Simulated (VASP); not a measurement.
Wanted: the native input for a VASP 6.6.1 run.

* Task: relaxation of cell and atoms
* Functional: PBE
* Potentials or basis: VASP PAW PBE potentials, release 64 (Hg, H, Pb_d)
* Cutoff: 500 eV
* k mesh: 4 × 4 × 4
* Occupations: gaussian, width 0.1 eV
* Spin: no spin polarisation
* Dipole correction: no
* Further INCAR settings: ALGO = Normal; EDIFF = 1e-07; IBRION = 2; EDIFFG = -0.04; NSW = 90; ISIF = 3

The structure of HgH3Pb lies in POSCAR:

```
HgH3Pb
1.0
    3.9901251425      0.0000000000      0.0000000000
    0.0000000000      3.9901251425      0.0000000000
    0.0000000000      0.0000000000      4.0082811197
Hg H Pb
1 3 1
Direct
    0.0000000000      0.0000000000      0.0000000000
    0.5000000000      0.5000000000      0.0000000000
    0.5000000000      0.0000000000      0.5000000000
    0.0000000000      0.5000000000      0.5000000000
    0.5000000000      0.5000000000      0.5000000000
```

These files were run (other wordings do the same):

INCAR

```
SYSTEM = HgH3Pb
PREC = Accurate
ENCUT = 500
EDIFF = 1E-7
ISMEAR = 0
SIGMA = 0.1
LREAL = .FALSE.
LASPH = .TRUE.
NELM = 120
ALGO = Normal
ISIF = 3
LWAVE = .FALSE.
LCHARG = .FALSE.
GGA = PE
IBRION = 2
NSW = 90
EDIFFG = -0.04
GGA_COMPAT = .FALSE.
NELMIN = 4
```

KPOINTS

```
Automatic mesh
0
G
  4 4 4
  0 0 0
```

Potentials or basis: VASP PAW PBE potentials, release 64 (Hg, H, Pb_d).

Run with:

```console
$ cat potpaw_PBE.64/Hg/POTCAR potpaw_PBE.64/H/POTCAR potpaw_PBE.64/Pb_d/POTCAR > POTCAR
$ mpirun -np 1 vasp_std > vasp.out
```

Results of the run:

```yaml
Relaxed_volume: 16.03 Å³/atom
Relaxed_cell: a = 4.303 Å, b = 4.303 Å, c = 4.329 Å, α = 90.00°, β = 90.00°, γ = 90.00°
Space_group_after_relaxing_to_0.1_Å: Pm-3m (No. 221)
Energy_gained_by_relaxing: 107.0 meV/atom
Ionic_steps: 4
Pressure_after_relaxing: -0.1 GPa
Band_gap_on_the_k_mesh: zero (an odd number of electrons rules out a gap without spin polarisation)
```

Caveat: the k points lie up to 0.37 Å⁻¹ apart in the final cell, too coarse for converged energies and pressures of a metal; the volume moved by over 15 % at a fixed basis, so the end points are rough; spin-orbit coupling is left out, which moves the levels of the heavy elements; an odd number of electrons without spin polarisation forces a metal; a magnetic or distorted state may lie lower.

It took 74 s on 1 thread of Intel Xeon 8481C (shared host), peak memory 0.19 GiB.
